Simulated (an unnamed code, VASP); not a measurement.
## Two plane-wave programs on BaZr2

```xyz
6
Lattice="3.4009 0.0000 0.0000 -1.7004 2.9453 0.0000 0.0000 0.0000 17.6319" Properties=species:S:1:pos:R:3 pbc="T T T"
Ba    0.0000    1.9635    4.4080
Ba    1.7004    0.9818   13.2239
Zr    0.0000    1.9635    9.9921
Zr    1.7004    0.9818    1.1762
Zr    0.0000    1.9635   16.4557
Zr    1.7004    0.9818    7.6398
```

Alike in both runs: functional PBE; k mesh 12 × 12 × 2; occupations gaussian, width 0.1 eV; no spin polarisation.

The unnamed code relaxed the structure, and its values are those at the end. VASP's run is a single point on that final structure, the one shown.

```csv
,VASP,unnamed code
version,VASP 6.6.1,unnamed code
potentials or method,"VASP PAW PBE potentials, release 64 (Ba_sv, Zr_sv)","scalar-relativistic, plane waves, PAW"
plane-wave cutoff (eV),520,420
valence electrons in the cell,68,68
```

|  | VASP | unnamed code | unnamed code less VASP |
| --- | --- | --- | --- |
| gap on the k mesh at the Fermi level (eV) | none | none | - |
| pressure (GPa) | 0.5 | 0.0 | -0.55 |
| rms of the force components (eV/Å) | 0.012 | 0.000 | -0.0121 |

A gap of «none» marks a metal or a gap that the smearing closes.

Neither program's run includes spin-orbit coupling.

Cost of the runs:

- unnamed code: 68 s of wall time on 1 thread of an Arm Neoverse V1, started by `dft run input.yaml --threads 1 --pin off --max-ram 2560MiB --backend cpu --events-out ev --progress --plain --runs-dir out`.

Each time is that of a single run on a host shared with other jobs, which can slow it. The unnamed code's time covers its whole relaxation, of 4 steps. The unnamed code was a development build.
